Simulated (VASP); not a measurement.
# CsCl (P4/mmm) in VASP: a series of runs

The runs below take CsCl through single point, with PBE.

All numbers are computed with VASP 6.6.1; they aren't measurements. Logs are shortened: lines on timing, memory, paths and dates and some standing lists are left out, and cuts for length are marked.

### 1 The cell of the first run

Symmetry: P4/mmm, No. 123, tetragonal system. Conventional cell: a = 4.329 Å, b = 4.329 Å, c = 3.917 Å, α = 90.00°, β = 90.00°, γ = 90.00°. Within 4.8 Å of Cs (site symmetry 4/mmm) lie 8 Cl at 3.63 Å and 6 Cs at 3.92 to 4.33 Å. Within 4.8 Å of Cl (site symmetry 4/mmm) lie 8 Cs at 3.63 Å and 6 Cl at 3.92 to 4.33 Å.

### 2 Single point, PBE (strain +0.050 along x and y, -0.050 along z)

Input file INCAR:

```
SYSTEM = CsCl
  PREC = Accurate
  ENCUT = 500
  EDIFF = 1E-6
  ISMEAR = 0
  SIGMA = 0.05
  LREAL = .FALSE.
  LASPH = .TRUE.
  NELM = 120
  ALGO = Normal
  ISIF = 2
  LWAVE = .FALSE.
  LCHARG = .FALSE.
  GGA = PE
  NBANDS = 15
  GGA_COMPAT = .FALSE.
```

Input file KPOINTS:

```
regular mesh
0
G
  6 6 6
  0 0 0
```

Input file POSCAR:

```
CsCl
1.0
    4.3291500000      0.0000000000      0.0000000000
    0.0000000000      4.3291500000      0.0000000000
    0.0000000000      0.0000000000      3.9168500000
Cs Cl
1 1
Direct
    0.0000000000      0.0000000000      0.0000000000
    0.5000000000      0.5000000000      0.5000000000
```

Potentials or basis: VASP PAW PBE potentials, release 64 (Cs_sv, Cl).

Started as:

```
$ cat potpaw_PBE.64/Cs_sv/POTCAR potpaw_PBE.64/Cl/POTCAR > POTCAR
$ mpirun -np 1 vasp_std > vasp.out
```

OUTCAR:

```text
SYSTEM = CsCl
   PREC = Accurate
   ENCUT = 500
   EDIFF = 1E-6
   ISMEAR = 0
   LREAL = .FALSE.
   LASPH = .TRUE.
   NELM = 120
   ISIF = 2
   GGA = PE

 ion  position               nearest neighbor table
   1  0.000  0.000  0.000-
   2  0.500  0.500  0.500-

  LATTYP: Found a simple tetragonal cell.
 ALAT       =     4.3291500000
 C/A-ratio  =     0.9047619048

  Lattice vectors:

 A1 = (   4.3291500000,   0.0000000000,   0.0000000000)
 A2 = (   0.0000000000,   4.3291500000,   0.0000000000)
 A3 = (   0.0000000000,   0.0000000000,   3.9168500000)

Analysis of symmetry for initial positions (statically):
=====================================================================
 Subroutine PRICEL returns:
 Original cell was already a primitive cell.

 Routine SETGRP: Setting up the symmetry group for a
 simple tetragonal supercell.

 Subroutine GETGRP returns: Found 16 space group operations
 (whereof 16 operations were pure point group operations)
 out of a pool of 16 trial point group operations.

The static configuration has the point symmetry D_4h.

Analysis of symmetry for dynamics (positions and initial velocities):
=====================================================================
 Subroutine PRICEL returns:
 Original cell was already a primitive cell.

 Routine SETGRP: Setting up the symmetry group for a
 simple tetragonal supercell.

 Subroutine GETGRP returns: Found 16 space group operations
 (whereof 16 operations were pure point group operations)
 out of a pool of 16 trial point group operations.

The dynamic configuration has the point symmetry D_4h.

 Subroutine INISYM returns: Found 16 space group operations
 (whereof 16 operations are pure point group operations),
 and found     1 'primitive' translations

----------------------------------------------------------------------------------------

                                     Primitive cell

  volume of cell :      73.4078

  direct lattice vectors                    reciprocal lattice vectors
     4.329150000  0.000000000  0.000000000     0.230992227  0.000000000  0.000000000
     0.000000000  4.329150000  0.000000000     0.000000000  0.230992227  0.000000000
     0.000000000  0.000000000  3.916850000     0.000000000  0.000000000  0.255307198

  length of vectors
     4.329150000  4.329150000  3.916850000     0.230992227  0.230992227  0.255307198

  position of ions in fractional coordinates (direct lattice)
     0.000000000  0.000000000  0.000000000
     0.500000000  0.500000000  0.500000000

  ion indices of the primitive-cell ions
   primitive index   ion index
                 1           1
                 2           2

----------------------------------------------------------------------------------------

 KPOINTS: regular mesh

Automatic generation of k-mesh.
 Grid dimensions read from file:
 generate k-points for:    6    6    6

 Generating k-lattice:

  Cartesian coordinates                     Fractional coordinates (reciprocal lattice)
     0.038498705  0.000000000  0.000000000     0.166666667  0.000000000  0.000000000
     0.000000000  0.038498705  0.000000000     0.000000000  0.166666667  0.000000000
     0.000000000  0.000000000  0.042551200     0.000000000  0.000000000  0.166666667

  Length of vectors
     0.038498705  0.038498705  0.042551200

  Shift w.r.t. Gamma in fractional coordinates (k-lattice)
     0.000000000  0.000000000  0.000000000

 Subroutine IBZKPT returns following result:
 ===========================================

 Found     40 irreducible k-points:

 Following reciprocal coordinates:
            Coordinates               Weight
  0.000000  0.000000  0.000000      1.000000
  0.166667  0.000000  0.000000      4.000000
  0.333333  0.000000  0.000000      4.000000
  0.500000  0.000000  0.000000      2.000000
  0.166667  0.166667  0.000000      4.000000
  0.333333  0.166667  0.000000      8.000000
[... 16 lines left out ...]
  0.333333  0.000000  0.333333      8.000000
  0.500000  0.000000  0.333333      4.000000
 [... further k-points ...]
   k-points           NKPTS =     40   k-points in BZ     NKDIM =     40   number of bands    NBANDS=     15
   number of dos      NEDOS =    301   number of ions     NIONS =      2
   total plane-waves  NPLWV =  30720
   dimension x,y,z NGX =    32 NGY =   32 NGZ =   30
   dimension x,y,z NGXF=    64 NGYF=   64 NGZF=   60
   ions per type =               1   1
   NGX,Y,Z   is equivalent  to a cutoff of  12.29, 12.29, 12.73 a.u.
   NGXF,Y,Z  is equivalent  to a cutoff of  24.58, 24.58, 25.47 a.u.
 SYSTEM =  CsCl
   PREC   = accura    normal or accurate (medium, high low for compatibility)
   ISTART =      0    job   : 0-new  1-cont  2-samecut
   ICHARG =      2    charge: 1-file 2-atom 10-const
   ISPIN  =      1    spin polarized calculation?
   LNONCOLLINEAR =      F non collinear calculations
   LSORBIT =      F    spin-orbit coupling
   LASPH  =      T    aspherical Exc in radial PAW
   ENCUT  =  500.0 eV  36.75 Ry    6.06 a.u.   7.89  7.89  7.14*2*pi/ulx,y,z
   NELM   =    120;   NELMIN=  2; NELMDL= -5     # of ELM steps
   EDIFF  = 0.1E-05   stopping-criterion for ELM
   LREAL  =      F    real-space projection
[... 7 lines left out ...]
   TEBEG  =    0.0;   TEEND  =   0.0 temperature during run
   PSTRESS=    0.0 pullay stress
   NELECT =      16.0000    total number of electrons
   NUPDOWN=      -1.0000    fix difference up-down
   EMIN   =  10.00;   EMAX   =-10.00  energy-range for DOS
   EFERMI =   0.00;   METHOD = LEGACY
   ISMEAR =     0;   SIGMA  =   0.05  broadening in eV -4-tet -1-fermi 0-gaus
   EFERMI_NEDOS =   21; number of points for ismear=-14 and -15
   IALGO  =     38    algorithm
   IMIX   =      4    mixing-type and parameters
     AMIX     =   0.40;   BMIX     =  1.00
     AMIX_MAG =   1.60;   BMIX_MAG =  1.00
  volume/ion in A,a.u.               =      36.70       247.69
  Fermi-wavevector in a.u.,A,eV,Ry     =   0.985222  1.861800 13.206663  0.970662
  Thomas-Fermi vector in A             =   2.116513
   LORBIT       =      0    0 simple, 1 ext, 2 COOP (PROOUT), +10 PAW based schemes
   GGA     = PE    functional components
   LHFCALC =     F    Hartree Fock is set to
   AEXX    =    0.0000 exact exchange contribution
   IVDW    =     0    specifies the selected vdW correction
   LEPSILON=     F    determine dielectric tensor
   LRPA    =     F    only Hartree local field effects (RPA)
 non-spin polarized calculation
 Gauss-broadening in eV      SIGMA  =   0.05
  energy-cutoff  :      500.00
  volume of cell :       73.41
 maximum number of plane-waves:      1892
 NGX is ok and might be reduce to    32
   NGX = 15   NGY = 15   NGZ = 15

 number of electron      16.0000002 magnetization

 Free energy of the ion-electron system (eV)
  ---------------------------------------------------
  ext. energy  EPLUGINS =         0.00000000
  ---------------------------------------------------
  free energy    TOTEN  =        -6.49738101 eV

  energy without entropy =       -6.49738101  energy(sigma->0) =       -6.49738101

 E-fermi :  -0.0609     XC(G=0):  -8.0462

 val. band max:       -0.2904624905   @ k =   0.0000   0.0000   0.0000
 cond. band min:       4.4295228874   @ k =   0.0000   0.0000   0.0000
 fundamental gap:      4.7199853779
 Fermi energy:        -0.0608595726

 k-point     1 :       0.0000    0.0000    0.0000
  band No.  band energies     occupation
      1     -20.0540      2.00000
      2     -12.6419      2.00000
      3      -6.6351      2.00000
      4      -6.6351      2.00000
      5      -6.3566      2.00000
      6      -0.6182      2.00000
      7      -0.6182      2.00000
      8      -0.2905      2.00000
      9       4.4295      0.00000
     10       4.7666      0.00000
     11       5.0333      0.00000
     12       8.7425      0.00000
     13       9.6492      0.00000
     14       9.6492      0.00000
     15      11.9345      0.00000

 k-point     2 :       0.1667    0.0000    0.0000
  band No.  band energies     occupation
      1     -20.0420      2.00000
      2     -12.6525      2.00000
      3      -6.7197      2.00000
      4      -6.6090      2.00000
      5      -6.3379      2.00000
      6      -0.9044      2.00000
      7      -0.6836      2.00000
      8      -0.3218      2.00000
      9       4.8738      0.00000
     10       5.1528      0.00000
     11       5.4466      0.00000
     12       8.7185      0.00000
     13       9.4954      0.00000
     14       9.7710      0.00000
     15      10.9442      0.00000

 k-point     3 :       0.3333    0.0000    0.0000
  band No.  band energies     occupation
      1     -20.0178      2.00000
      2     -12.6753      2.00000
      3      -6.8744      2.00000
      4      -6.5555      2.00000
      5      -6.2998      2.00000
      6      -1.3833      2.00000
      7      -0.8158      2.00000
      8      -0.3861      2.00000
      9       5.3764      0.00000
     10       6.0942      0.00000
     11       6.8551      0.00000
     12       8.7658      0.00000
     13       9.2828      0.00000
     14       9.5428      0.00000
     15      10.0611      0.00000
[... 343 lines left out ...]
 k-point    23 :       0.3333    0.0000    0.3333
  band No.  band energies     occupation
      1     -19.9280      2.00000
      2     -12.5807      2.00000
      3      -7.2134      2.00000
      4      -6.8942      2.00000
      5      -6.4405      2.00000
      6      -1.1395      2.00000
      7      -0.8769      2.00000
      8      -0.7125      2.00000
      9       5.7138      0.00000
     10       5.9772      0.00000
     11       7.3764      0.00000
     12       8.0997      0.00000
     13       8.3967      0.00000
     14       9.1680      0.00000
     15      10.9641      0.00000

 k-point    24 :       0.5000    0.0000    0.3333
  band No.  band energies     occupation
      1     -19.9175      2.00000
      2     -12.5675      2.00000
      3      -7.2356      2.00000
      4      -7.0242      2.00000
      5      -6.4226      2.00000
      6      -1.0668      2.00000
      7      -0.9249      2.00000
      8      -0.7029      2.00000
      9       5.6177      0.00000
     10       5.7189      0.00000
     11       7.2845      0.00000
     12       7.6337      0.00000
     13       9.0744      0.00000
     14      10.5983      0.00000
     15      11.0902      0.00000

 [... further k-points ...]
[... 5 lines left out ...]
  --------------------------------------------------------------------------------------
  -------------------------------------------------------------------------------------
  Total       -0.3394620     -0.3394620      0.9758408      0.0000000      0.0000000     -0.0000000
  in kB       -7.4089981     -7.4089981     21.2984172      0.0000000      0.0000000     -0.0000000
  external PRESSURE =       2.1601403 kB  Pullay stress =       0.0000000 kB

 VOLUME and BASIS-vectors are now :
 -----------------------------------------------------------------------------
  energy-cutoff  :      500.00
  volume of cell :       73.41
      direct lattice vectors                 reciprocal lattice vectors
     4.329150000  0.000000000  0.000000000     0.230992227  0.000000000  0.000000000
     0.000000000  4.329150000  0.000000000     0.000000000  0.230992227  0.000000000
     0.000000000  0.000000000  3.916850000     0.000000000  0.000000000  0.255307198

 POSITION                                       TOTAL-FORCE (eV/Angst)
 -----------------------------------------------------------------------------------
      0.00000      0.00000      0.00000         0.000000      0.000000      0.000000
      2.16458      2.16458      1.95843         0.000000      0.000000      0.000000
 -----------------------------------------------------------------------------------
    total drift:                                0.000000      0.000000     -0.000000

  FREE ENERGIE OF THE ION-ELECTRON SYSTEM (eV)
  ---------------------------------------------------
  free  energy   TOTEN  =        -6.4973810069 eV

  energy  without entropy=       -6.4973810069  energy(sigma->0) =       -6.49738101
```

Run time: 38 s. Hardware: 1 thread of Intel Xeon 8259CL, shared host; peak memory 0.19 GiB.

What came out:

```yaml
Free_energy: -6.4974 eV
Pressure: 0.2 GPa
Band_gap_on_the_k_mesh: 4.72 eV, direct
```

Stress tensor (GPa, compression positive):
```
-0.74  0.00  0.00
 0.00 -0.74  0.00
 0.00  0.00  2.13
```

Levels at points of the mesh, in eV from the valence-band top:
| k point | band 6 | band 7 | band 8 | band 9 | band 10 | band 11 |
| --- | --- | --- | --- | --- | --- | --- |
| (0.00, 0.00, 0.00) | -0.33 | -0.33 | 0.00 | 4.72 | 5.06 | 5.32 |
| (0.50, 0.00, 0.00) | -1.30 | -0.59 | -0.13 | 5.92 | 6.96 | 8.18 |
| (0.50, 0.50, 0.00) | -0.61 | -0.61 | -0.02 | 5.46 | 6.17 | 8.36 |
| (0.00, 0.00, 0.50) | -1.35 | -0.50 | -0.50 | 6.37 | 7.53 | 8.43 |
| (0.50, 0.00, 0.50) | -0.76 | -0.62 | -0.35 | 5.45 | 5.76 | 7.10 |
| (0.50, 0.50, 0.50) | -1.27 | -1.18 | -1.18 | 7.63 | 7.63 | 8.57 |

Caveat: the cell differs from its parent crystal (strain +0.050 along x and y, -0.050 along z); spin-orbit coupling is left out, which moves the levels of the heavy elements. A k mesh can miss the band edges.

### 3 Single point, PBE (strain +0.050 along x and y, -0.025 along z)

Input file INCAR:

```
SYSTEM = CsCl
PREC = Accurate ; ENCUT = 500
EDIFF = 1E-6 ; ISMEAR = 0
SIGMA = 0.05 ; LREAL = .FALSE.
LASPH = .TRUE. ; NELM = 120
ALGO = Normal ; ISIF = 2
LWAVE = .FALSE. ; LCHARG = .FALSE.
GGA = PE ; NBANDS = 15
GGA_COMPAT = .FALSE.
```

KPOINTS is that of step 2.

Edit POSCAR of step 2 so:

```diff
@@ -4,3 +4,3 @@
     0.0000000000      4.3291500000      0.0000000000
-    0.0000000000      0.0000000000      3.9168500000
+    0.0000000000      0.0000000000      4.0199250000
 Cs Cl
```

Potentials or basis: VASP PAW PBE potentials, release 64 (Cs_sv, Cl).

Started as:

```
$ cat potpaw_PBE.64/Cs_sv/POTCAR potpaw_PBE.64/Cl/POTCAR > POTCAR
$ mpirun -np 1 vasp_std > vasp.out
```

OUTCAR:

```text
SYSTEM = CsCl
   PREC = Accurate
   ENCUT = 500
   EDIFF = 1E-6
   ISMEAR = 0
   LREAL = .FALSE.
   LASPH = .TRUE.
   NELM = 120
   ISIF = 2
   GGA = PE

 ion  position               nearest neighbor table
   1  0.000  0.000  0.000-
   2  0.500  0.500  0.500-

  LATTYP: Found a simple tetragonal cell.
 ALAT       =     4.3291500000
 C/A-ratio  =     0.9285714286

  Lattice vectors:

 A1 = (   4.3291500000,   0.0000000000,   0.0000000000)
 A2 = (   0.0000000000,   4.3291500000,   0.0000000000)
 A3 = (   0.0000000000,   0.0000000000,   4.0199250000)

Analysis of symmetry for initial positions (statically):
=====================================================================
 Subroutine PRICEL returns:
 Original cell was already a primitive cell.

 Routine SETGRP: Setting up the symmetry group for a
 simple tetragonal supercell.

 Subroutine GETGRP returns: Found 16 space group operations
 (whereof 16 operations were pure point group operations)
 out of a pool of 16 trial point group operations.

The static configuration has the point symmetry D_4h.

Analysis of symmetry for dynamics (positions and initial velocities):
[... 175 lines left out ...]
      7      -0.7285      2.00000
      8      -0.4980      2.00000
      9       4.2286      0.00000
     10       4.6948      0.00000
     11       4.8666      0.00000
     12       8.6836      0.00000
     13       9.3165      0.00000
     14       9.3165      0.00000
[... 401 lines left out ...]
      2     -12.6807      2.00000
      3      -7.3095      2.00000
      4      -7.1937      2.00000
      5      -6.5912      2.00000
      6      -1.1917      2.00000
      7      -1.0366      2.00000
      8      -0.7996      2.00000
      9       5.5139      0.00000
     10       5.5220      0.00000
     11       7.2353      0.00000
     12       7.4631      0.00000
     13       8.7088      0.00000
     14      10.2187      0.00000
     15      10.9001      0.00000

 [... further k-points ...]

------------------------ aborting loop because EDIFF is reached ----------------------------------------

  FORCE on cell =-STRESS in cart. coord.  units (eV):
  Direction    XX          YY          ZZ          XY          YZ          ZX
  --------------------------------------------------------------------------------------
  -------------------------------------------------------------------------------------
  Total       -0.3979206     -0.3979206      0.5559731      0.0000000      0.0000000     -0.0000000
  in kB       -8.4622100     -8.4622100     11.8233658      0.0000000      0.0000000     -0.0000000
  external PRESSURE =      -1.7003514 kB  Pullay stress =       0.0000000 kB

 VOLUME and BASIS-vectors are now :
 -----------------------------------------------------------------------------
  energy-cutoff  :      500.00
  volume of cell :       75.34
      direct lattice vectors                 reciprocal lattice vectors
     4.329150000  0.000000000  0.000000000     0.230992227  0.000000000  0.000000000
     0.000000000  4.329150000  0.000000000     0.000000000  0.230992227  0.000000000
     0.000000000  0.000000000  4.019925000     0.000000000  0.000000000  0.248760860

 POSITION                                       TOTAL-FORCE (eV/Angst)
 -----------------------------------------------------------------------------------
      0.00000      0.00000      0.00000         0.000000      0.000000      0.000000
      2.16458      2.16458      2.00996         0.000000      0.000000      0.000000
 -----------------------------------------------------------------------------------
    total drift:                                0.000000      0.000000     -0.000000

  FREE ENERGIE OF THE ION-ELECTRON SYSTEM (eV)
  ---------------------------------------------------
  free  energy   TOTEN  =        -6.5177821310 eV

  energy  without entropy=       -6.5177821310  energy(sigma->0) =       -6.51778213
```

stdout:

```text
POSCAR found type information on POSCAR CsCl
 POSCAR found :  2 types and       2 ions
 scaLAPACK will be used
 LDA part: xc-table for (Slater+PW92), standard interpolation
 POSCAR, INCAR and KPOINTS ok, starting setup
 FFT: planning ... GRIDC
 FFT: planning ... GRID_SOFT
 FFT: planning ... GRID
 WAVECAR not read
 entering main loop
```

Run time: 42 s. Hardware: 1 thread of Intel Xeon 8259CL, shared host; peak memory 0.2 GiB.

Results:

```
Free energy            : -6.5178 eV
Pressure               : -0.2 GPa
Band gap on the k mesh : 4.73 eV, direct
```

Stress tensor (GPa, compression positive):
```
-0.85  0.00  0.00
 0.00 -0.85  0.00
 0.00  0.00  1.18
```

Caveat: the cell differs from its parent crystal (strain +0.050 along x and y, -0.025 along z); spin-orbit coupling is left out, which moves the levels of the heavy elements. A k mesh can miss the band edges.
